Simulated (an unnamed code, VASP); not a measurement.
## Al8H: VASP beside the unnamed code

INCAR

```
SYSTEM = Al8H
  PREC = Accurate
  ENCUT = 520
  EDIFF = 1E-6
  ISMEAR = 0
  SIGMA = 0.1
  LREAL = Auto
  LASPH = .True.
  NELM = 60
  ALGO = Normal
  ISIF = 2
  LWAVE = .False.
  LCHARG = .False.
  LDIPOL = .True.
  IDIPOL = 3
  DIPOL = 0.5 0.5 0.289
  GGA = PE
  NBANDS = 40
```

The input KPOINTS:

```
Automatic mesh
0
Gamma
  5 4 1
  0 0 0
```

File POSCAR:

```
Al8H
1.0
    5.7135165837      0.0000000000      0.0000000000
    0.0000000000      8.0801326415      0.0000000000
    0.0000000000      0.0000000000     22.2432786975
Al H
16 2
Direct
    0.2500000000      0.2500000000      0.1798296040
    0.2500000000      0.7500000000      0.1798296040
    0.7500000000      0.2500000000      0.1798296040
    0.7500000000      0.7500000000      0.1798296040
    0.0000000000      0.0000000000      0.2440458181
    0.0000000000      0.5000000000      0.2440458181
    0.5000000000      0.0000000000      0.2440458181
    0.5000000000      0.5000000000      0.2440458181
    0.2500000000      0.2500000000      0.3102598702
    0.2500000000      0.7500000000      0.3102598702
    0.7500000000      0.2500000000      0.3102598702
    0.7500000000      0.7500000000      0.3102598702
    0.0000000000      0.0000000000      0.3705963860
    0.0000000000      0.5000000000      0.3705963860
    0.5000000000      0.0000000000      0.3705963860
    0.5000000000      0.5000000000      0.3705963860
    0.7500000000     -0.1383021851      0.3908272164
    0.7500000000      0.1383021851      0.3908272164
```

Input for the unnamed code:

```yaml
crystal:
  lattice:
    - [5.7135165837, 0.0, 0.0]
    - [0.0, 8.0801326415, 0.0]
    - [0.0, 0.0, 22.2432786975]
  atoms:
    - { symbol: Al, position: [0.25, 0.25, 0.179829604] }
    - { symbol: Al, position: [0.25, 0.75, 0.179829604] }
    - { symbol: Al, position: [0.75, 0.25, 0.179829604] }
    - { symbol: Al, position: [0.75, 0.75, 0.179829604] }
    - { symbol: Al, position: [0.0, 0.0, 0.2440458181] }
    - { symbol: Al, position: [0.0, 0.5, 0.2440458181] }
    - { symbol: Al, position: [0.5, 0.0, 0.2440458181] }
    - { symbol: Al, position: [0.5, 0.5, 0.2440458181] }
    - { symbol: Al, position: [0.25, 0.25, 0.3102598702] }
    - { symbol: Al, position: [0.25, 0.75, 0.3102598702] }
    - { symbol: Al, position: [0.75, 0.25, 0.3102598702] }
    - { symbol: Al, position: [0.75, 0.75, 0.3102598702] }
    - { symbol: Al, position: [0.0, 0.0, 0.370596386] }
    - { symbol: Al, position: [0.0, 0.5, 0.370596386] }
    - { symbol: Al, position: [0.5, 0.0, 0.370596386] }
    - { symbol: Al, position: [0.5, 0.5, 0.370596386] }
    - { symbol: H, position: [0.75, -0.1383021851, 0.3908272164] }
    - { symbol: H, position: [0.75, 0.1383021851, 0.3908272164] }
basis:
  ecutwfc: 420
kpoints:
  mp_grid: { grid: [5, 4, 1] }
hamiltonian:
  xc: pbe
  pseudopotentials: { kind: paw, paw: { folder: soft_1 } }
scf:
  occupations: { method: gaussian, width: 0.1 }
output:
  forces: true
  eigenvalues: true
efield:
  axis: 3
  dipole_correction: true
  ramp_width: 0.04
```

Alike in both runs: task single point; functional PBE; k mesh 5 × 4 × 1; occupations gaussian, width 0.1 eV; no spin polarisation.

|  | VASP | unnamed code |
| --- | --- | --- |
| version | VASP 6.6.1 | unnamed code |
| potentials or method | VASP PAW PBE potentials, release 64 (Al, H) | scalar-relativistic, plane waves, PAW |
| plane-wave cutoff (eV) | 520 | 420 |
| valence electrons in the cell | 50 | 50 |

The unnamed code gave:

- gap on the k mesh at the Fermi level (eV): none
- rms of the force components (eV/Å): 0.157

Problem. Estimate VASP's values.

Solution. gap on the k mesh at the Fermi level (eV): none; rms of the force components (eV/Å): 0.156.

Atom by atom the forces differ by 0.002 eV/Å (rms over components). A gap of «none» marks a metal or a gap that the smearing closes. The functional is the same, so the differences come from potentials, cutoffs and numerics.

Cost of the runs:

- unnamed code: 36 s of wall time on 1 thread of an Arm Neoverse V2, started by `dft run input.yaml --threads 1 --pin off --max-ram 3072MiB --backend cpu --events-out ev --progress --plain --runs-dir out`.

Each time is that of a single run on a host shared with other jobs, which can slow it. A run may also have computed things that aren't shown. The unnamed code was a development build.
